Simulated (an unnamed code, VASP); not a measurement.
# MnF2 in VASP and in the unnamed code

INCAR

```
SYSTEM = MnF2
PREC = Accurate ; ENCUT = 520
EDIFF = 1E-6 ; ISMEAR = 0
SIGMA = 0.05 ; LREAL = .False.
LASPH = .True. ; NELM = 150
ALGO = Normal ; ISIF = 2
LWAVE = .False. ; LCHARG = .False.
ISPIN = 2 ; MAGMOM = 4.64 4.64 0.08 0.08 0.08 0.08
LORBIT = 11 ; LMAXMIX = 4
LDAU = .True. ; LDAUTYPE = 2
LDAUL = 2 -1 ; LDAUU = 3 0
LDAUJ = 0 0 ; LDAUPRINT = 1
GGA = PS ; NBANDS = 40
```

The input KPOINTS:

```
regular mesh
0
Gamma
  4 4 6
  0 0 0
```

POSCAR

```
MnF2
1.0
    4.8733996600      0.0000000000      0.0000000000
    0.0000000000      4.8733996600      0.0000000000
    0.0000000000      0.0000000000      3.3098997700
Mn F
2 4
Direct
    0.0000000000      0.0000000000      0.0000000000
    0.5000000000      0.5000000000      0.5000000000
    0.3050000000      0.3050000000      0.0000000000
    0.1950000000      0.8050000000      0.5000000000
    0.6950000000      0.6950000000      0.0000000000
    0.8050000000      0.1950000000      0.5000000000
```

Input for the unnamed code:

```yaml
crystal:
  lattice:
    - [4.87339966, 0.0, 0.0]
    - [0.0, 4.87339966, 0.0]
    - [0.0, 0.0, 3.30989977]
  atoms:
    - { symbol: Mn, position: [0.0, 0.0, 0.0], spin: 5.0 }
    - { symbol: Mn, position: [0.5, 0.5, 0.5], spin: 5.0 }
    - { symbol: F, position: [0.305, 0.305, 0.0] }
    - { symbol: F, position: [0.195, 0.805, 0.5] }
    - { symbol: F, position: [0.695, 0.695, 0.0] }
    - { symbol: F, position: [0.805, 0.195, 0.5] }
basis:
  ecutwfc: 420
  ecutrho_ratio: 4
kpoints:
  mp_grid: { grid: [4, 4, 6] }
hamiltonian:
  xc: pbesol
  hubbard:
    sites:
      - { site: 0, l: d, u_eff: 3.0, starting_ns: [{ spin: up, occupation_matrix: s0up }, { spin: down, occupation_matrix: s0down }] }
      - { site: 1, l: d, u_eff: 3.0, starting_ns: [{ spin: up, occupation_matrix: s1up }, { spin: down, occupation_matrix: s1down }] }
    occupation_matrices:
      s0up:
        matrix:
          - [0.97, 0.0, 0.0, 0.0, 0.0]
          - [0.0, 0.97, 0.0, 0.0, 0.0]
          - [0.0, 0.0, 0.97, 0.0, 0.0]
          - [0.0, 0.0, 0.0, 0.97, 0.0]
          - [0.0, 0.0, 0.0, 0.0, 0.97]
      s0down:
        matrix:
          - [0.02, 0.0, 0.0, 0.0, 0.0]
          - [0.0, 0.02, 0.0, 0.0, 0.0]
          - [0.0, 0.0, 0.02, 0.0, 0.0]
          - [0.0, 0.0, 0.0, 0.02, 0.0]
          - [0.0, 0.0, 0.0, 0.0, 0.02]
      s1up:
        matrix:
          - [0.97, 0.0, 0.0, 0.0, 0.0]
          - [0.0, 0.97, 0.0, 0.0, 0.0]
          - [0.0, 0.0, 0.97, 0.0, 0.0]
          - [0.0, 0.0, 0.0, 0.97, 0.0]
          - [0.0, 0.0, 0.0, 0.0, 0.97]
      s1down:
        matrix:
          - [0.02, 0.0, 0.0, 0.0, 0.0]
          - [0.0, 0.02, 0.0, 0.0, 0.0]
          - [0.0, 0.0, 0.02, 0.0, 0.0]
          - [0.0, 0.0, 0.0, 0.02, 0.0]
          - [0.0, 0.0, 0.0, 0.0, 0.02]
    ns_hold: { iters: 10 }
scf:
  occupations: { method: gaussian, width: 0.05 }
  lower_state_search: "off"
  max_iter: 150
output:
  forces: true
  stress: true
  eigenvalues: true
  populations: true
  hubbard: { sites: [{ site: 0, l: d }, { site: 1, l: d }] }
  write_density: true
  write_potential: true
  elf: true
  volumetric_format: npy
magnetization:
  spin_polarized: true
```

Alike in both runs: task single point; functional PBEsol; k mesh 4 × 4 × 6; occupations gaussian, width 0.05 eV; collinear spin; Hubbard terms Mn d U = 3.0 eV.

|  | VASP | unnamed code |
| --- | --- | --- |
| version | VASP 6.6.1 | unnamed code |
| potentials or method | VASP PAW PBE potentials, release 64 (Mn_pv, F) | scalar-relativistic, plane waves, PAW |
| plane-wave cutoff (eV) | 520 | 420 |
| valence electrons in the cell | 54 | 58 |

The unnamed code gave:

| Item | Value |
| --- | --- |
| gap on the k mesh at the Fermi level (eV) | 1.97 |
| least direct gap on the mesh (eV) | 1.97 |
| pressure (GPa) | 1.0 |
| traceless stress, the component that is largest in VASP (GPa) | -0.03 |
| rms of the force components (eV/Å) | 0.005 |
| net moment per atom (μB) | 1.67 |
| size of the moment on the site where the two differ most (μB) | 4.21 |

Question: Which values does VASP return?

Answer: gap on the k mesh at the Fermi level (eV): 1.94; least direct gap on the mesh (eV): 1.94; pressure (GPa): 0.4; traceless stress, the component that is largest in VASP (GPa): -0.14; rms of the force components (eV/Å): 0.005; net moment per atom (μB): 1.67; size of the moment on the site where the two differ most (μB): 4.66.

VASP's potentials were made for PBE, not for PBEsol. Site moments also hang on the region over which each program counts them. The programs project onto different local orbitals, so the same U acts differently, and such runs can settle in different states. Atom by atom the forces differ by 0.000 eV/Å (rms over components). VASP's potentials hold 54 valence electrons a cell and the unnamed code's 58, so a difference there can come from the potentials and not from the codes.

Run times:

- unnamed code: 5.4 s of wall time on 4 threads of an Arm Neoverse V2, started by `dft run input.yaml --threads 4 --pin off --max-ram 6144MiB --backend cpu --events-out ev --progress --plain --runs-dir out`.

Each run was timed once on a host shared with other jobs, which can slow it. A run may also have computed things that aren't shown. The unnamed code was a development build.
